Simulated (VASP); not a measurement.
# Co (Fm-3m) in VASP: single point with LDA

Aim: the single point of Co with LDA.

Program: VASP 6.6.1. These are calculated values, not measurements. Logs are shortened: lines on timing, memory, paths and dates and some standing lists are left out, and cuts for length are marked.

## Step 1: The cell of the first run

Symmetry: Fm-3m, No. 225, cubic system. Conventional cell: a = 3.380 Å, b = 3.380 Å, c = 3.380 Å, α = 90.00°, β = 90.00°, γ = 90.00°. Co (site symmetry m-3m) has 12 Co at 2.39 Å within 3.2 Å.

## Step 2: Single point, LDA

Input file INCAR:

```
  PREC = Accurate
  ENCUT = 520
  EDIFF = 1E-7
  ISMEAR = -1
  SIGMA = 0.13605693000000002
  LREAL = F
  LASPH = T
  NELM = 60
  ALGO = Normal
  ISIF = 2
  LWAVE = F
  LCHARG = F
  NBANDS = 10
```

Input file KPOINTS:

```
Automatic mesh
0
Gamma
  17 17 17
```

Input file POSCAR:

```
Co
1.0
    0.0000000000      1.6899639361      1.6899639361
    1.6899639361      0.0000000000      1.6899639361
    1.6899639361      1.6899639361      0.0000000000
Co
1
Direct
    0.0000000000      0.0000000000      0.0000000000
```

Potentials or basis: VASP PAW LDA potentials, release 64 (Co).

The run is started by

```console
> cat potpaw_LDA.64/Co/POTCAR > POTCAR
> mpirun -np 1 vasp_std > vasp.out
```

OUTCAR:

```text
PREC = Accurate
   ENCUT = 520
   EDIFF = 1E-7
   ISMEAR = -1
   LREAL = F
   LASPH = T
   NELM = 60
   ISIF = 2

 ion  position               nearest neighbor table
   1  0.000  0.000  0.000-

  LATTYP: Found a face centered cubic cell.
 ALAT       =     3.3799278722

  Lattice vectors:

 A1 = (   0.0000000000,   1.6899639361,   1.6899639361)
 A2 = (   1.6899639361,   0.0000000000,   1.6899639361)
 A3 = (   1.6899639361,   1.6899639361,   0.0000000000)

Analysis of symmetry for initial positions (statically):
=====================================================================
 Subroutine PRICEL returns:
 Original cell was already a primitive cell.

 Routine SETGRP: Setting up the symmetry group for a
 face centered cubic supercell.

 Subroutine GETGRP returns: Found 48 space group operations
 (whereof 48 operations were pure point group operations)
 out of a pool of 48 trial point group operations.

The static configuration has the point symmetry O_h .

Analysis of symmetry for dynamics (positions and initial velocities):
=====================================================================
 Subroutine PRICEL returns:
 Original cell was already a primitive cell.

 Routine SETGRP: Setting up the symmetry group for a
 face centered cubic supercell.

 Subroutine GETGRP returns: Found 48 space group operations
 (whereof 48 operations were pure point group operations)
 out of a pool of 48 trial point group operations.

The dynamic configuration has the point symmetry O_h .

 Subroutine INISYM returns: Found 48 space group operations
 (whereof 48 operations are pure point group operations),
 and found     1 'primitive' translations

----------------------------------------------------------------------------------------

                                     Primitive cell

  volume of cell :       9.6530

  direct lattice vectors                    reciprocal lattice vectors
     0.000000000  1.689963936  1.689963936    -0.295864302  0.295864302  0.295864302
     1.689963936  0.000000000  1.689963936     0.295864302 -0.295864302  0.295864302
     1.689963936  1.689963936  0.000000000     0.295864302  0.295864302 -0.295864302

  length of vectors
     2.389969918  2.389969918  2.389969918     0.512452003  0.512452003  0.512452003

  position of ions in fractional coordinates (direct lattice)
     0.000000000  0.000000000  0.000000000

  ion indices of the primitive-cell ions
   primitive index   ion index
                 1           1

----------------------------------------------------------------------------------------

 KPOINTS: Automatic mesh

Automatic generation of k-mesh.
 Grid dimensions read from file:
 generate k-points for:   17   17   17

 Generating k-lattice:

  Cartesian coordinates                     Fractional coordinates (reciprocal lattice)
    -0.017403782  0.017403782  0.017403782     0.058823529  0.000000000  0.000000000
     0.017403782 -0.017403782  0.017403782     0.000000000  0.058823529  0.000000000
     0.017403782  0.017403782 -0.017403782     0.000000000  0.000000000  0.058823529

  Length of vectors
     0.030144235  0.030144235  0.030144235

  Shift w.r.t. Gamma in fractional coordinates (k-lattice)
     0.000000000  0.000000000  0.000000000

 Subroutine IBZKPT returns following result:
 ===========================================

 Found    165 irreducible k-points:

 Following reciprocal coordinates:
            Coordinates               Weight
  0.000000  0.000000  0.000000      1.000000
  0.058824  0.000000  0.000000      8.000000
  0.117647  0.000000  0.000000      8.000000
  0.176471  0.000000  0.000000      8.000000
  0.235294  0.000000  0.000000      8.000000
  0.294118  0.000000  0.000000      8.000000
[... 16 lines left out ...]
 -0.176471  0.058824  0.000000     24.000000
 -0.117647  0.058824  0.000000     24.000000
 [... further k-points ...]
   k-points           NKPTS =    165   k-points in BZ     NKDIM =    165   number of bands    NBANDS=     10
   number of dos      NEDOS =    301   number of ions     NIONS =      1
   total plane-waves  NPLWV =   5832
   dimension x,y,z NGX =    18 NGY =   18 NGZ =   18
   dimension x,y,z NGXF=    36 NGYF=   36 NGZF=   36
   ions per type =               1
   NGX,Y,Z   is equivalent  to a cutoff of  12.52, 12.52, 12.52 a.u.
   NGXF,Y,Z  is equivalent  to a cutoff of  25.04, 25.04, 25.04 a.u.
 SYSTEM =  unknown system
   PREC   = accura    normal or accurate (medium, high low for compatibility)
   ISTART =      0    job   : 0-new  1-cont  2-samecut
   ICHARG =      2    charge: 1-file 2-atom 10-const
   ISPIN  =      1    spin polarized calculation?
   LNONCOLLINEAR =      F non collinear calculations
   LSORBIT =      F    spin-orbit coupling
   LASPH  =      T    aspherical Exc in radial PAW
   ENCUT  =  520.0 eV  38.22 Ry    6.18 a.u.   4.44  4.44  4.44*2*pi/ulx,y,z
   NELM   =     60;   NELMIN=  2; NELMDL= -5     # of ELM steps
   EDIFF  = 0.1E-06   stopping-criterion for ELM
   LREAL  =      F    real-space projection
   EDIFFG = 0.1E-05   stopping-criterion for IOM
   NSW    =      0    number of steps for IOM
   IBRION =     -1    ionic relax: 0-MD 1-quasi-New 2-CG
   NFREE  =      0    steps in history (QN), initial steepest desc. (CG)
   ISIF   =      2    stress and relaxation
   ISYM   =      2    0-nonsym 1-usesym 2-fastsym
   POTIM  = 0.5000    time-step for ionic-motion
   TEBEG  =    0.0;   TEEND  =   0.0 temperature during run
   PSTRESS=    0.0 pullay stress
   NELECT =       9.0000    total number of electrons
   NUPDOWN=      -1.0000    fix difference up-down
   EMIN   =  10.00;   EMAX   =-10.00  energy-range for DOS
   EFERMI =   0.00;   METHOD = LEGACY
   ISMEAR =    -1;   SIGMA  =   0.14  broadening in eV -4-tet -1-fermi 0-gaus
   EFERMI_NEDOS =   21; number of points for ismear=-14 and -15
   IALGO  =     38    algorithm
   IMIX   =      4    mixing-type and parameters
     AMIX     =   0.40;   BMIX     =  1.00
     AMIX_MAG =   1.60;   BMIX_MAG =  1.00
  volume/ion in A,a.u.               =       9.65        65.14
  Fermi-wavevector in a.u.,A,eV,Ry     =   1.599318  3.022273 34.801239  2.557819
  Thomas-Fermi vector in A             =   2.696630
   LORBIT       =      0    0 simple, 1 ext, 2 COOP (PROOUT), +10 PAW based schemes
   GGA     = CA    functional components
   LHFCALC =     F    Hartree Fock is set to
   AEXX    =    0.0000 exact exchange contribution
   IVDW    =     0    specifies the selected vdW correction
   LEPSILON=     F    determine dielectric tensor
   LRPA    =     F    only Hartree local field effects (RPA)
 non-spin polarized calculation
  energy-cutoff  :      520.00
  volume of cell :        9.65
 maximum number of plane-waves:       274
 NGX is ok and might be reduce to    18
   NGX =  9   NGY =  9   NGZ =  9

 number of electron       9.0000008 magnetization

 Free energy of the ion-electron system (eV)
  ---------------------------------------------------
  ext. energy  EPLUGINS =         0.00000000
  ---------------------------------------------------
  free energy    TOTEN  =        -8.12122220 eV

  energy without entropy =       -7.99367559  energy(sigma->0) =       -8.05744889

 E-fermi :  11.6674     XC(G=0): -14.4544

 val. band max:       11.6650721390   @ k =  -0.2941   0.3529   0.0588
 cond. band min:      11.6684013920   @ k =   0.4118   0.2353   0.0588
 fundamental gap:      0.0033292530
 Fermi energy:        11.6673707804

 k-point     1 :       0.0000    0.0000    0.0000
  band No.  band energies     occupation
      1       2.1632      2.00000
      2       9.5343      2.00000
      3       9.5343      2.00000
      4       9.5343      2.00000
      5      11.0641      1.97654
      6      11.0641      1.97654
      7      35.7577      0.00000
      8      41.1326      0.00000
      9      41.1326      0.00000
     10      41.1326      0.00000

 k-point     2 :       0.0588    0.0000    0.0000
  band No.  band energies     occupation
      1       2.3144      2.00000
      2       9.4821      2.00000
      3       9.5758      2.00000
      4       9.5758      2.00000
      5      11.0445      1.97967
      6      11.0445      1.97967
      7      35.5689      0.00000
      8      39.4383      0.00000
      9      40.9589      0.00000
     10      40.9589      0.00000

 k-point     3 :       0.1176    0.0000    0.0000
  band No.  band energies     occupation
      1       2.7579      2.00000
      2       9.3429      2.00000
      3       9.6819      2.00000
      4       9.6819      2.00000
      5      11.0044      1.98481
      6      11.0045      1.98481
      7      34.3537      0.00000
      8      37.5760      0.00000
      9      40.5746      0.00000
     10      40.5746      0.00000

 k-point     4 :       0.1765    0.0000    0.0000
  band No.  band energies     occupation
      1       3.4597      2.00000
      2       9.1684      2.00000
      3       9.7916      2.00000
      4       9.7916      2.00000
      5      11.0048      1.98476
      6      11.0048      1.98476
      7      31.7482      0.00000
      8      36.8839      0.00000
      9      40.1607      0.00000
     10      40.1607      0.00000

 k-point     5 :       0.2353    0.0000    0.0000
  band No.  band energies     occupation
      1       4.3448      2.00000
      2       9.0500      2.00000
      3       9.8206      2.00000
      4       9.8206      2.00000
      5      11.1252      1.96349
      6      11.1252      1.96349
      7      28.8167      0.00000
      8      36.3490      0.00000
      9      39.7935      0.00000
     10      39.7935      0.00000

 k-point     6 :       0.2941    0.0000    0.0000
  band No.  band energies     occupation
      1       5.2570      2.00000
      2       9.1421      2.00000
      3       9.7508      2.00000
      4       9.7508      2.00000
      5      11.3699      1.79802
      6      11.3699      1.79802
      7      25.9575      0.00000
      8      35.7171      0.00000
      9      39.4879      0.00000
     10      39.4879      0.00000

 k-point     7 :       0.3529    0.0000    0.0000
  band No.  band energies     occupation
      1       5.9449      2.00000
      2       9.6390      2.00000
      3       9.6390      2.00000
      4       9.6524      2.00000
      5      11.6580      1.03460
      6      11.6580      1.03460
      7      23.3201      0.00000
      8      35.0977      0.00000
      9      39.2389      0.00000
     10      39.2389      0.00000

 k-point     8 :       0.4118    0.0000    0.0000
  band No.  band energies     occupation
      1       6.2773      2.00000
      2       9.5391      2.00000
      3       9.5391      2.00000
      4      10.5694      1.99937
      5      11.9032      0.30038
      6      11.9032      0.30038
      7      21.0920      0.00000
      8      34.6191      0.00000
      9      39.0467      0.00000
     10      39.0467      0.00000

 k-point     9 :       0.4706    0.0000    0.0000
  band No.  band energies     occupation
      1       6.3817      2.00000
      2       9.4823      2.00000
      3       9.4823      2.00000
      4      11.3898      1.76982
      5      12.0427      0.11919
      6      12.0427      0.11919
      7      19.6728      0.00000
      8      34.3618      0.00000
      9      38.9347      0.00000
     10      38.9347      0.00000
[... 118 lines left out ...]
 k-point    19 :      -0.4118    0.0588    0.0000
  band No.  band energies     occupation
      1       6.4279      2.00000
      2       9.4398      2.00000
      3       9.5727      2.00000
      4      10.4777      1.99968
      5      11.8705      0.36706
      6      12.5632      0.00276
      7      20.5394      0.00000
      8      33.9684      0.00000
      9      37.4406      0.00000
     10      38.9956      0.00000

 k-point    20 :      -0.3529    0.0588    0.0000
  band No.  band energies     occupation
      1       6.1974      2.00000
      2       9.5430      2.00000
      3       9.6566      2.00000
      4       9.7252      2.00000
      5      11.5957      1.25731
      6      12.1556      0.05381
      7      22.5861      0.00000
      8      34.1979      0.00000
      9      37.6157      0.00000
     10      40.2190      0.00000

 k-point    21 :      -0.2941    0.0588    0.0000
  band No.  band energies     occupation
      1       5.6349      2.00000
      2       9.1433      2.00000
      3       9.6750      2.00000
      4       9.7731      2.00000
      5      11.2696      1.89803
      6      11.7896      0.57870
      7      25.1289      0.00000
      8      34.5553      0.00000
      9      38.1049      0.00000
     10      41.4998      0.00000

 k-point    22 :      -0.2353    0.0588    0.0000
  band No.  band energies     occupation
      1       4.7731      2.00000
      2       8.9691      2.00000
      3       9.7873      2.00000
      4       9.8736      2.00000
      5      10.9769      1.98758
      6      11.4673      1.62631
      7      27.9366      0.00000
      8      34.9950      0.00000
      9      38.7732      0.00000
     10      41.8035      0.00000

 k-point    23 :      -0.1765    0.0588    0.0000
  band No.  band energies     occupation
      1       3.8621      2.00000
      2       9.0512      2.00000
      3       9.8270      2.00000
      4       9.8753      2.00000
      5      10.8278      1.99583
      6      11.2336      1.92078
      7      30.8679      0.00000
      8      35.4973      0.00000
      9      39.3565      0.00000
     10      41.9126      0.00000

 k-point    24 :      -0.1176    0.0588    0.0000
  band No.  band energies     occupation
      1       3.0936      2.00000
      2       9.2238      2.00000
      3       9.7611      2.00000
      4       9.7679      2.00000
      5      10.8540      1.99494
      6      11.1191      1.96506
      7      33.6371      0.00000
      8      36.2055      0.00000
      9      39.6238      0.00000
     10      41.9513      0.00000

 [... further k-points ...]
[... 5 lines left out ...]
  --------------------------------------------------------------------------------------
  -------------------------------------------------------------------------------------
  Total       -0.0806759     -0.0806759     -0.0806759     -0.0000000     -0.0000000      0.0000000
  in kB      -13.3903521    -13.3903521    -13.3903521     -0.0000000     -0.0000000      0.0000000
  external PRESSURE =     -13.3903521 kB  Pullay stress =       0.0000000 kB

 VOLUME and BASIS-vectors are now :
 -----------------------------------------------------------------------------
  energy-cutoff  :      520.00
  volume of cell :        9.65
      direct lattice vectors                 reciprocal lattice vectors
     0.000000000  1.689963936  1.689963936    -0.295864302  0.295864302  0.295864302
     1.689963936  0.000000000  1.689963936     0.295864302 -0.295864302  0.295864302
     1.689963936  1.689963936  0.000000000     0.295864302  0.295864302 -0.295864302

 POSITION                                       TOTAL-FORCE (eV/Angst)
 -----------------------------------------------------------------------------------
      0.00000      0.00000      0.00000         0.000000      0.000000      0.000000
 -----------------------------------------------------------------------------------
    total drift:                                0.000000     -0.000000     -0.000000

  FREE ENERGIE OF THE ION-ELECTRON SYSTEM (eV)
  ---------------------------------------------------
  free  energy   TOTEN  =        -8.1212222020 eV

  energy  without entropy=       -7.9936755867  energy(sigma->0) =       -8.05744889
```

Run time: 12 s. Hardware: 1 thread of Intel Xeon Platinum 8259CL at 2.50GHz (Skylake/Cascade Lake), shared host; peak memory 0.12 GiB.

What came out:

```
Free energy : -8.1212 eV
Pressure    : -1.3 GPa
```

Levels at points of the mesh, in eV from the Fermi level:
```tsv
k point	band 1	band 2	band 3	band 4	band 5	band 6	band 7	band 8	band 9
(0.00, 0.00, 0.00)	-9.50	-2.13	-2.13	-2.13	-0.60	-0.60	24.09	29.47	29.47
```

Caveat: the run has no spin polarisation. Spin polarisation is off, so any magnetic state and its effect on volume and gap are missing.
